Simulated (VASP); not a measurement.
## PbSe: relaxation of cell and atoms with PBE+D3(BJ)

The system is PbSe.

```
Pb Se
1.0
     0.00000    3.06710    3.06710
     3.06710    0.00000    3.06710
     3.06710    3.06710    0.00000
Pb Se
1 1
Direct
  0.00000 0.00000 0.00000
  0.50000 0.50000 0.50000
```

| Quantity | Value |
| --- | --- |
| Program | VASP 6.6.1 |
| Task | relaxation of cell and atoms |
| Functional | PBE |
| Dispersion | D3(BJ) |
| Potentials or basis | VASP PAW PBE potentials, release 64 (Pb_d, Se) |
| Cutoff | 500 eV |
| k mesh | 10 × 10 × 10 |
| Occupations | gaussian, width 0.01 eV |
| Spin | no spin polarisation |
| Dipole correction | no |
| Further INCAR settings | ALGO = Normal; EDIFF = 1e-07; IBRION = 2; EDIFFG = -0.001; NSW = 80; ISIF = 3 |

* Relaxed volume: 28.85 Å³/atom
* Relaxed cell: a = 4.337 Å, b = 4.337 Å, c = 4.337 Å, α = 60.00°, β = 60.00°, γ = 60.00°
* Space group after relaxing (to 0.1 Å): Fm-3m (No. 225)
* Energy gained by relaxing: 0.0 meV/atom
* Ionic steps: 3
* Pressure after relaxing: 0.0 GPa
* Band gap on the k mesh: 0.31 eV
* Dispersion energy per atom: -0.366 eV

Final structure:
```
Pb Se
1.0
     0.00000    3.06685    3.06685
     3.06685    0.00000    3.06685
     3.06685    3.06685    0.00000
Pb Se
1 1
Direct
  0.00000 0.00000 0.00000
  0.50000 0.50000 0.50000
```

Levels at points of the mesh, in eV from the valence-band top:
```csv
k point,band 6,band 7,band 8,band 9,band 10,band 11,band 12,band 13,band 14
"(0.00, 0.00, 0.00)",-13.54,-6.31,-1.85,-1.85,-1.85,4.70,4.70,4.70,6.53
"(0.50, 0.00, 0.00)",-12.49,-8.77,-1.44,-1.44,0.00,0.31,1.71,1.71,8.55
"(0.50, 0.50, 0.00)",-12.13,-7.37,-4.93,-3.19,-3.19,3.72,5.59,5.59,6.03
```

It took 42 s on 1 thread of Intel Xeon 8481C (shared host), peak memory 0.21 GiB.

Caveat: spin-orbit coupling is left out, which moves the levels of the heavy elements. A k mesh can miss the band edges.
